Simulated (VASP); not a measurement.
Here is a VASP 6.6.1 calculation.

INCAR

```
SYSTEM = TiC
PREC = Accurate
ENCUT = 600
EDIFF = 1E-6
ISMEAR = 0
SIGMA = 0.1
LREAL = .False.
LASPH = .True.
NELM = 120
ALGO = Normal
ISIF = 2
LWAVE = .False.
LCHARG = .True.
GGA = PS
LELF = .True.
LVHAR = .True.
NBANDS = 15
GGA_COMPAT = .False.
```

File KPOINTS:

```
Automatic mesh
0
Gamma
  16 16 16
  0 0 0
```

File POSCAR:

```
TiC
1.0
    0.0000000000      2.1464557933      2.1464557933
    2.1464557933      0.0000000000      2.1464557933
    2.1464557933      2.1464557933      0.0000000000
Ti C
1 1
Direct
    0.0000000000      0.0000000000      0.0000000000
    0.5000000000      0.5000000000      0.5000000000
```

Potentials or basis: VASP PAW PBE potentials, release 64 (Ti_sv, C).

Launch:

```console
$ cat potpaw_PBE.64/Ti_sv/POTCAR potpaw_PBE.64/C/POTCAR > POTCAR
$ mpirun -np 1 vasp_std > vasp.out
```

Problem. Predict the pressure.

Solution. 0.2 GPa.

Problem. Estimate the band gap on the k mesh.

Solution. Zero (bands 8 and 9 overlap by 1.09 eV).

Caveat: the PAW data sets were made with another functional, which shifts forces and pressure a little.

Timing: the PBEsol single point behind this (2 atoms in its input) took 43 s (wall time) on one MPI rank of Intel Xeon 8481C. The host was shared, so the time is rough.
